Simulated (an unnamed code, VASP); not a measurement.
## Two plane-wave programs on MgO

Contents of INCAR:

```
ALGO = Normal
EDIFF = 1E-7
EDIFFG = -0.002
ENCUT = 600
GGA = CA
IBRION = 2
ISIF = 3
ISMEAR = 0
LASPH = True
LCHARG = False
LREAL = False
LWAVE = False
NELM = 80
NSW = 100
PREC = Accurate
SIGMA = 0.02
```

The input KPOINTS:

```
k-points
0
Gamma
  10 10 10
```

File POSCAR:

```
MgO
1.0
    0.0000000000      2.0816499862      2.0816499862
    2.0816499862      0.0000000000      2.0816499862
    2.0816499862      2.0816499862      0.0000000000
Mg O
1 1
Direct
    0.0000000000      0.0000000000      0.0000000000
    0.5000000000      0.5000000000      0.5000000000
```

Input for the unnamed code:

```yaml
crystal:
  lattice:
    - [0.0, 2.0816499862, 2.0816499862]
    - [2.0816499862, 0.0, 2.0816499862]
    - [2.0816499862, 2.0816499862, 0.0]
  atoms:
    - { symbol: Mg, position: [0.0, 0.0, 0.0] }
    - { symbol: O, position: [0.5, 0.5, 0.5] }
basis:
  ecutwfc: 420
kpoints:
  mp_grid: { grid: [10, 10, 10] }
hamiltonian:
  xc: lda
  pseudopotentials: { kind: paw, paw: { folder: soft_1 } }
scf:
  occupations: { method: gaussian, width: 0.02 }
output:
  forces: true
  stress: true
  eigenvalues: true
relax:
  adjacent_minimum: "off"
  f_tol: 0.002
  max_steps: 80
  cell: { stress_tol: 0.02 }
```

Alike in both runs: task relaxation of cell and atoms; functional LDA; k mesh 10 × 10 × 10; occupations gaussian, width 0.02 eV; no spin polarisation.

```csv
,VASP,unnamed code
version,VASP 6.6.1,unnamed code
potentials or method,"VASP PAW LDA potentials, release 64 (Mg, O), cutoff 600 eV","scalar-relativistic, plane waves, PAW"
valence electrons in the cell,8,16
```

```tsv
	VASP	unnamed code	unnamed code less VASP
gap on the k mesh at the Fermi level, each at its own relaxed structure (eV)	5.15	5.03	-0.123
relaxed volume (Å³/atom)	8.89	9.00	+0.110
relaxed cell length with the largest relative difference (Å)	2.930	2.942	+0.0120
```

LDA's correlation is that of Perdew and Zunger in VASP and of Perdew and Wang (1992) in the unnamed code. VASP's potentials hold 8 valence electrons a cell and the unnamed code's 16, so a difference there can come from the potentials and not from the codes.

Run times:

- unnamed code: 9.4 s of wall time on 2 threads of an AMD EPYC (Zen 3), started by `dft run input.yaml --threads 2 --pin off --max-ram 5120MiB --backend cpu --events-out ev --progress --plain --runs-dir out`.

Each run was timed once on a shared host, so it is rough. The unnamed code's time covers its whole relaxation, of 4 steps. The unnamed code was a development build.
